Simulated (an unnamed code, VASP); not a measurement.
One calculation of BN, two programs

Contents of INCAR:

```
SYSTEM = BN
ALGO = Normal
EDIFF = 1E-6
ENCUT = 600
GGA = PE
GGA_COMPAT = .FALSE.
ISIF = 2
ISMEAR = 0
LASPH = .TRUE.
LCHARG = .TRUE.
LELF = .TRUE.
LREAL = .FALSE.
LVHAR = .TRUE.
LWAVE = .FALSE.
NBANDS = 16
NELM = 120
PREC = Accurate
SIGMA = 0.05
```

The input KPOINTS:

```
k-points
0
G
  10 10 6
  0 0 0
```

POSCAR

```
BN
1.0
    0.0000000000     -1.8130010000     -1.8130010000
    0.0000000000      1.8130010000     -1.8130010000
    3.6260020000      0.0000000000      0.0000000000
B N
2 2
Direct
    0.5344732297      0.4655267703      0.5000000000
   -0.0344732297      0.0344732297      0.0000000000
    0.0306284018      0.5306284018      0.2500000000
    0.4693715982     -0.0306284018      0.7500000000
```

Input for the unnamed code:

```yaml
crystal:
  lattice:
    - [0.0, -1.813001, -1.813001]
    - [0.0, 1.813001, -1.813001]
    - [3.626002, 0.0, 0.0]
  atoms:
    - { symbol: B, position: [0.5344732297, 0.4655267703, 0.5] }
    - { symbol: B, position: [-0.0344732297, 0.0344732297, 0.0] }
    - { symbol: "N", position: [0.0306284018, 0.5306284018, 0.25] }
    - { symbol: "N", position: [0.4693715982, -0.0306284018, 0.75] }
basis:
  ecutwfc: 420
kpoints:
  mp_grid: { grid: [10, 10, 6] }
hamiltonian:
  xc: pbe
scf:
  occupations: { method: gaussian, width: 0.05 }
output:
  forces: true
  stress: true
  eigenvalues: true
```

Change from the starting cell: mode 4 (694.6 1/cm) frozen in, largest displacement +0.125 Å.

Alike in both runs: task single point; functional PBE; k mesh 10 × 10 × 6; occupations gaussian, width 0.05 eV; no spin polarisation.

|  | VASP | unnamed code |
| --- | --- | --- |
| version | VASP 6.6.1 | unnamed code |
| potentials or method | VASP PAW PBE potentials, release 64 (B, N) | scalar-relativistic, plane waves, PAW |
| plane-wave cutoff (eV) | 600 | 420 |
| valence electrons in the cell | 16 | 16 |

The unnamed code gave:

| Item | Value |
| --- | --- |
| gap on the k mesh at the Fermi level (eV) | 3.94 |
| least direct gap on the mesh (eV) | 4.14 |
| pressure (GPa) | -0.9 |
| traceless stress, the component that is largest in VASP (GPa) | 3.29 |
| rms of the force components (eV/Å) | 1.477 |

Task: Which values does VASP return?

Result: gap on the k mesh at the Fermi level (eV): 3.93; least direct gap on the mesh (eV): 4.13; pressure (GPa): -0.9; traceless stress, the component that is largest in VASP (GPa): 3.30; rms of the force components (eV/Å): 1.477.

Atom by atom the forces differ by 0.003 eV/Å (rms over components).

How long it took:

- unnamed code: 1.5 s of wall time on 2 threads of an Arm Neoverse V2, started by `dft run input.yaml --threads 2 --pin off --max-ram 5120MiB --backend cpu --events-out ev --progress --plain --runs-dir out`.

Each time is that of a single run on a host shared with other jobs, which can slow it. A run may also have computed things that aren't shown. The unnamed code was a development build.
